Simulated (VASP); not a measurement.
# Zn16Se16F (a cell with a defect) in VASP: single point with PBE

Aim: the single point of Zn16Se16F (a cell with a defect) with PBE.

Everything below comes from runs of VASP 6.6.1. Logs are shortened: lines on timing, memory, paths and dates and some standing lists are left out, and cuts for length are marked.

## Step 1: The cell of the first run

The cell holds a defect, 33 atoms: a = 9.812 Å, b = 9.812 Å, c = 9.812 Å, α = 109.47°, β = 109.47°, γ = 109.47°.

## Step 2: Single point, PBE, collinear spin

File INCAR:

```
PREC     = Accurate       # precision mode
ENCUT    = 520            # plane-wave cutoff, eV
EDIFF    = 1E-6           # SCF threshold, eV
ISMEAR   = -1             # smearing method
SIGMA    = 0.01           # smearing width, eV
LREAL    = Auto         
LASPH    = T              # aspherical terms in the spheres
NELM     = 150            # most SCF steps
ALGO     = Normal         # electronic algorithm
ISIF     = 2              # what is computed and relaxed
LWAVE    = F              # write WAVECAR
LCHARG   = T              # write CHGCAR
ISPIN    = 2              # spin polarisation
MAGMOM   = 0 0 0 0.01 0 0 0.01 0 0.01 0 0 0 0 0 0 0.01 0 0 0 0.06 0 0 0 0.34 0 0 0.01 0.03 0.01 0 0 0.02 0.17 # initial moments
LORBIT   = 11             # projections on sites
NUPDOWN  = 1.0            # fixed moment
GGA      = PE             # functional
LELF     = T              # ELF
LVHAR    = T            
NBANDS   = 174            # bands
```

File KPOINTS:

```
Automatic mesh
0
Gamma
  1 1 1
  0.25 0.25 0.25
```

File POSCAR:

```
Zn16Se16F
1.0
   -5.6648850000      5.6648850000     -5.6648850000
    5.6648850000      5.6648850000      5.6648850000
    5.6648850000     -5.6648850000     -5.6648850000
Zn Se F
16 16 1
Direct
    0.0008318792     -0.0040780175     -0.0058202417
    0.0211321148      0.2720739256      0.7651441291
    0.0006028366      0.5004780327      0.4887642909
   -0.0058885573      0.7499823033      0.2435776719
    0.2501483260     -0.0042311539      0.7449195350
    0.2500349963      0.2519120865      0.4881000232
    0.2499969549      0.5010623340      0.2223216358
    0.2500446170      0.7342204652     -0.0058641085
    0.5059652579      0.0057701083      0.4993455295
    0.4993624760      0.2450789381      0.2434195928
    0.4781305357      0.5010411509     -0.0057898792
    0.4993187858      0.7498729453      0.7379704089
    0.7553608767      0.0057956163      0.2500469118
    0.7440863318      0.2518893146     -0.0058393948
    0.7446370050      0.5004805040      0.7447618972
    0.7559853377      0.7579325088      0.4999230346
    0.0000120920      0.0004601153      0.2441027488
   -0.0118060649      0.2393681425     -0.0058920878
   -0.0101096492      0.5013162668      0.7340436743
    0.0001172133      0.7505403905      0.4942599894
    0.2500004854     -0.0054875783     -0.0058794662
    0.2500915729      0.2392482813      0.7322212190
    0.2499918357      0.5007864237      0.4867439498
    0.2500358789      0.7614640897      0.2543537954
    0.5001066218      0.0005527915      0.7441259620
    0.5000279794      0.2504458608      0.4941118840
    0.5120248690      0.5011313557      0.2562038770
    0.5103141547      0.7615395546     -0.0059605800
    0.7574976368      0.0083140258      0.5015764662
    0.7500121362      0.2504292673      0.2441455564
    0.7426751823      0.5009003713     -0.0057622529
    0.7500787748      0.7505134703      0.7441424671
    0.2502342060     -0.5013671946     -0.0058063844
```

Potentials or basis: VASP PAW PBE potentials, release 64 (Zn, Se, F).

Run with:

```console
> cat potpaw_PBE.64/Zn/POTCAR potpaw_PBE.64/Se/POTCAR potpaw_PBE.64/F/POTCAR > POTCAR
> mpirun -np 1 vasp_std > vasp.out
```

OUTCAR:

```text
PREC = Accurate
   ENCUT = 520
   EDIFF = 1E-6
   ISMEAR = -1
   LREAL = Auto
   LASPH = T
   NELM = 150
   ISIF = 2
   ISPIN = 2
   LORBIT = 11
   NUPDOWN = 1.0
   GGA = PE

 ion  position               nearest neighbor table
   1  0.001  0.996  0.994-  18 2.43  17 2.44  32 2.44  21 2.45
   2  0.021  0.272  0.765-  33 2.24  19 2.47  18 2.48  22 2.48  29 2.59
   3  0.001  0.500  0.489-  20 2.44  30 2.44  19 2.44  23 2.45
   4  0.994  0.750  0.244-  17 2.44  20 2.44  24 2.44  31 2.45
   5  0.250  0.996  0.745-  22 2.43  25 2.44  20 2.44  21 2.45
   6  0.250  0.252  0.488-  26 2.44  17 2.44  22 2.44  23 2.45
   7  0.250  0.501  0.222-  33 2.23  24 2.47  18 2.48  27 2.48  23 2.60
   8  0.250  0.734  0.994-  33 2.31  19 2.48  24 2.48  28 2.48  21 2.55
   9  0.506  0.006  0.499-  26 2.44  25 2.44  24 2.44  29 2.45
  10  0.499  0.245  0.243-  27 2.43  30 2.44  26 2.44  21 2.45
  11  0.478  0.501  0.994-  33 2.23  28 2.47  22 2.48  27 2.48  31 2.60
  12  0.499  0.750  0.738-  25 2.44  32 2.44  28 2.44  23 2.45
  13  0.755  0.006  0.250-  30 2.44  17 2.44  28 2.44  29 2.45
  14  0.744  0.252  0.994-  25 2.44  18 2.44  30 2.44  31 2.45
  15  0.745  0.500  0.745-  32 2.44  26 2.44  19 2.44  31 2.45
  16  0.756  0.758  0.500-  27 2.44  20 2.44  32 2.44  29 2.45
  17  0.000  0.000  0.244-   4 2.44  13 2.44   6 2.44   1 2.44
[... 14 lines left out ...]
  32  0.750  0.751  0.744-  15 2.44  12 2.44  16 2.44   1 2.44
  33  0.250  0.499  0.994-  11 2.23   7 2.23   2 2.24   8 2.31

  LATTYP: Found a body centered cubic cell.
 ALAT       =    11.3297700000

  Lattice vectors:

 A1 = (  -5.6648850000,   5.6648850000,  -5.6648850000)
 A2 = (   5.6648850000,   5.6648850000,   5.6648850000)
 A3 = (   5.6648850000,  -5.6648850000,  -5.6648850000)

Analysis of symmetry for initial positions (statically):
=====================================================================
 Subroutine PRICEL returns:
 Original cell was already a primitive cell.

 Routine SETGRP: Setting up the symmetry group for a
 body centered cubic supercell.

 Subroutine GETGRP returns: Found  1 space group operations
 (whereof  1 operations were pure point group operations)
 out of a pool of 48 trial point group operations.

The static configuration has the point symmetry C_1 .

Analysis of symmetry for dynamics (positions and initial velocities):
=====================================================================
 Subroutine PRICEL returns:
 Original cell was already a primitive cell.

 Routine SETGRP: Setting up the symmetry group for a
 body centered cubic supercell.

 Subroutine GETGRP returns: Found  1 space group operations
 (whereof  1 operations were pure point group operations)
 out of a pool of 48 trial point group operations.

The dynamic configuration has the point symmetry C_1 .

Analysis of structural, dynamic, and magnetic symmetry:
=====================================================================
 Subroutine PRICEL returns:
 Original cell was already a primitive cell.

 Routine SETGRP: Setting up the symmetry group for a
 body centered cubic supercell.

 Subroutine GETGRP returns: Found  1 space group operations
 (whereof  1 operations were pure point group operations)
 out of a pool of 48 trial point group operations.

The overall configuration has the point symmetry C_1 .

 Subroutine INISYM returns: Found  1 space group operations
 (whereof  1 operations are pure point group operations),
 and found     1 'primitive' translations

----------------------------------------------------------------------------------------

                                     Primitive cell

  volume of cell :     727.1655

  direct lattice vectors                    reciprocal lattice vectors
    -5.664885000  5.664885000 -5.664885000     0.000000000  0.088263045 -0.088263045
     5.664885000  5.664885000  5.664885000     0.088263045  0.088263045  0.000000000
     5.664885000 -5.664885000 -5.664885000     0.088263045  0.000000000 -0.088263045

  length of vectors
[... 97 lines left out ...]
 Found      1 irreducible k-points:

 Following reciprocal coordinates:
            Coordinates               Weight
  0.250000  0.250000  0.250000      2.000000
   k-points           NKPTS =      1   k-points in BZ     NKDIM =      1   number of bands    NBANDS=    174
   number of dos      NEDOS =    301   number of ions     NIONS =     33
   total plane-waves  NPLWV = 512000
   dimension x,y,z NGX =    80 NGY =   80 NGZ =   80
   dimension x,y,z NGXF=   160 NGYF=  160 NGZF=  160
   ions per type =              16  16   1
   NGX,Y,Z   is equivalent  to a cutoff of  13.55, 13.55, 13.55 a.u.
   NGXF,Y,Z  is equivalent  to a cutoff of  27.11, 27.11, 27.11 a.u.
 SYSTEM =  unknown system
   PREC   = accura    normal or accurate (medium, high low for compatibility)
   ISTART =      0    job   : 0-new  1-cont  2-samecut
   ICHARG =      2    charge: 1-file 2-atom 10-const
   ISPIN  =      2    spin polarized calculation?
   LNONCOLLINEAR =      F non collinear calculations
   LSORBIT =      F    spin-orbit coupling
   LASPH  =      T    aspherical Exc in radial PAW
   ENCUT  =  520.0 eV  38.22 Ry    6.18 a.u.  18.24 18.24 18.24*2*pi/ulx,y,z
   NELM   =    150;   NELMIN=  2; NELMDL= -5     # of ELM steps
   EDIFF  = 0.1E-05   stopping-criterion for ELM
   LREAL  =      T    real-space projection
   EDIFFG = 0.1E-04   stopping-criterion for IOM
   NSW    =      0    number of steps for IOM
   IBRION =     -1    ionic relax: 0-MD 1-quasi-New 2-CG
   NFREE  =      0    steps in history (QN), initial steepest desc. (CG)
   ISIF   =      2    stress and relaxation
   ISYM   =      2    0-nonsym 1-usesym 2-fastsym
   POTIM  = 0.5000    time-step for ionic-motion
   TEBEG  =    0.0;   TEEND  =   0.0 temperature during run
   PSTRESS=    0.0 pullay stress
   NELECT =     295.0000    total number of electrons
   NUPDOWN=       1.0000    fix difference up-down
   EMIN   =  10.00;   EMAX   =-10.00  energy-range for DOS
   EFERMI =   0.00;   METHOD = LEGACY
   ISMEAR =    -1;   SIGMA  =   0.01  broadening in eV -4-tet -1-fermi 0-gaus
   EFERMI_NEDOS =   21; number of points for ismear=-14 and -15
   IALGO  =     38    algorithm
   IMIX   =      4    mixing-type and parameters
     AMIX     =   0.40;   BMIX     =  1.00
     AMIX_MAG =   1.60;   BMIX_MAG =  1.00
  volume/ion in A,a.u.               =      22.04       148.70
  Fermi-wavevector in a.u.,A,eV,Ry     =   1.211912  2.290182 19.983293  1.468731
  Thomas-Fermi vector in A             =   2.347413
   LORBIT       =     11    0 simple, 1 ext, 2 COOP (PROOUT), +10 PAW based schemes
   GGA     = PE    functional components
   LHFCALC =     F    Hartree Fock is set to
   AEXX    =    0.0000 exact exchange contribution
   IVDW    =     0    specifies the selected vdW correction
   LEPSILON=     F    determine dielectric tensor
   LRPA    =     F    only Hartree local field effects (RPA)
 spin polarized calculation
  energy-cutoff  :      520.00
  volume of cell :      727.17
 maximum number of plane-waves:     19608
 NGX is ok and might be reduce to    72
   NGX = 37   NGY = 37   NGZ = 37

 number of electron     295.0000023 magnetization       0.9999894

 Free energy of the ion-electron system (eV)
  ---------------------------------------------------
  ext. energy  EPLUGINS =         0.00000000
  ---------------------------------------------------
  free energy    TOTEN  =       -98.06941412 eV

  energy without entropy =      -98.05174395  energy(sigma->0) =      -98.06057903

 E-fermi :   1.3380     XC(G=0):  -9.3915

 val. band max:        1.3362262071   @ k =   0.2500   0.2500   0.2500
 cond. band min:       4.4971282110   @ k =   0.2500   0.2500   0.2500
 fundamental gap:      3.1609020040
 Fermi energy:         1.5303441459

 spin component 1

 k-point     1 :       0.2500    0.2500    0.2500
  band No.  band energies     occupation
      1     -20.7235      1.00000
      2     -11.2566      1.00000
      3     -11.2552      1.00000
      4     -11.2489      1.00000
      5     -11.1175      1.00000
      6     -10.7098      1.00000
[... 151 lines left out ...]
    158       5.4473      0.00000
    159       5.4978      0.00000
 Fermi energy:         1.3379982043

 spin component 2

 k-point     1 :       0.2500    0.2500    0.2500
  band No.  band energies     occupation
      1     -20.6951      1.00000
      2     -11.2219      1.00000
      3     -11.2210      1.00000
      4     -11.2181      1.00000
      5     -11.0598      1.00000
      6     -10.6924      1.00000
[... 151 lines left out ...]
    158       5.4580      0.00000
    159       5.5115      0.00000
 [bands above 159 left out]

------------------------ aborting loop because EDIFF is reached ----------------------------------------

  FORCE on cell =-STRESS in cart. coord.  units (eV):
  Direction    XX          YY          ZZ          XY          YZ          ZX
  --------------------------------------------------------------------------------------
  -------------------------------------------------------------------------------------
  Total       15.2582080     15.2437143     15.2627416      0.5366229      0.4004948      0.3920137
  in kB       33.6186931     33.5867589     33.6286822      1.1823513      0.8824176      0.8637311
  external PRESSURE =      33.6113781 kB  Pullay stress =       0.0000000 kB

 VOLUME and BASIS-vectors are now :
 -----------------------------------------------------------------------------
  energy-cutoff  :      520.00
  volume of cell :      727.17
      direct lattice vectors                 reciprocal lattice vectors
    -5.664885000  5.664885000 -5.664885000     0.000000000  0.088263045 -0.088263045
     5.664885000  5.664885000  5.664885000     0.088263045  0.088263045  0.000000000
     5.664885000 -5.664885000 -5.664885000     0.088263045  0.000000000 -0.088263045

 POSITION                                       TOTAL-FORCE (eV/Angst)
 -----------------------------------------------------------------------------------
     11.26898      0.01458      0.00516        -0.005015     -0.003414     -0.000659
      5.75601     -2.67347     -2.91290         0.000293      0.001005      0.007839
      5.60053      0.06977      0.06294        -0.001829      0.002930      0.003043
     -0.00312      8.50025     -2.76280         0.002345     -0.009176      0.003296
      8.44374      2.83809      0.00397         0.004765     -0.003228     -0.001266
      2.77566      0.07844     -2.75440        -0.001916     -0.001498      0.000016
[... 25 lines left out ...]
      4.21794      4.28520     -4.21302        -0.000251      0.004120      0.002239
      7.03914     -1.38975     -4.22484         0.005996      0.002869      0.001025
 -----------------------------------------------------------------------------------
    total drift:                                0.003446      0.008431      0.006702

  FREE ENERGIE OF THE ION-ELECTRON SYSTEM (eV)
  ---------------------------------------------------
  free  energy   TOTEN  =       -98.0694141165 eV

  energy  without entropy=      -98.0517439465  energy(sigma->0) =      -98.06057903

 total charge

# of ion       s       p       d       tot
------------------------------------------
    1        0.533   0.460   9.787  10.780
    2        0.500   0.406   9.798  10.704
    3        0.534   0.458   9.786  10.778
    4        0.534   0.458   9.786  10.778
    5        0.533   0.460   9.787  10.781
    6        0.534   0.460   9.786  10.780
[... 25 lines left out ...]
   32        1.434   2.448   0.031   3.912
   33        1.750   4.334   0.000   6.084
--------------------------------------------------
tot         33.135  50.403 157.100 240.638

 magnetization (x)

# of ion       s       p       d       tot
------------------------------------------
    1       -0.001   0.001   0.004   0.004
    2       -0.002   0.004   0.010   0.012
    3       -0.001   0.002   0.005   0.006
    4       -0.001   0.002   0.005   0.006
    5       -0.001   0.001   0.004   0.004
    6       -0.001   0.002   0.005   0.006
[... 25 lines left out ...]
   32        0.000   0.015   0.000   0.015
   33        0.000   0.015   0.000   0.016
--------------------------------------------------
tot         -0.002   0.626   0.094   0.718
```

It took 35 min on 1 thread of Intel Xeon 8259CL, shared host; peak memory 1.4 GiB.

What came out:

```yaml
Free_energy: -98.0694 eV
Pressure: 3.4 GPa
Largest_force: 0.014 eV/Å
Net_moment: 1.00 μB per cell
Site_moments: Zn +0.00, +0.01 (each value once); Se +0.01, +0.06, +0.05, +0.02, +0.04 (each value once); F +0.02 μB
Valence_electrons_inside_the_program's_atomic_spheres: Zn 10.78, 10.70, 10.71 (each value once); Se 3.91, 3.90, 3.89, 3.88 (each value once); F 6.08
```

Forces in eV/Å, atoms in the order of the input:
```
Zn  -0.005 -0.003 -0.001
Zn   0.000  0.001  0.008
Zn  -0.002  0.003  0.003
Zn   0.002 -0.009  0.003
Zn   0.005 -0.003 -0.001
Zn  -0.002 -0.001  0.000
Zn   0.008 -0.009 -0.007
Zn   0.001  0.002  0.005
Zn   0.002  0.005 -0.005
Zn  -0.008 -0.011  0.002
Zn  -0.009  0.010  0.000
Zn  -0.006  0.004  0.000
Zn   0.006 -0.003 -0.004
Zn   0.005  0.000  0.003
Zn   0.007 -0.002  0.004
Zn   0.007 -0.002 -0.007
Se  -0.001  0.007  0.001
Se  -0.004 -0.007 -0.002
Se  -0.005  0.001 -0.007
Se  -0.006  0.006  0.001
Se   0.006  0.001 -0.009
Se  -0.002 -0.002 -0.002
Se   0.001  0.004  0.005
Se   0.007 -0.003 -0.005
Se  -0.001 -0.001  0.001
Se  -0.002  0.004  0.002
Se   0.001  0.003 -0.002
Se   0.001 -0.003  0.000
Se  -0.009 -0.003  0.008
Se   0.000  0.004  0.003
Se  -0.006  0.001 -0.001
Se   0.000  0.004  0.002
F    0.006  0.003  0.001
```

Caveat: the k points lie up to 0.78 Å⁻¹ apart; the total moment is fixed, so each spin has its own Fermi level and the state may be an excited one.
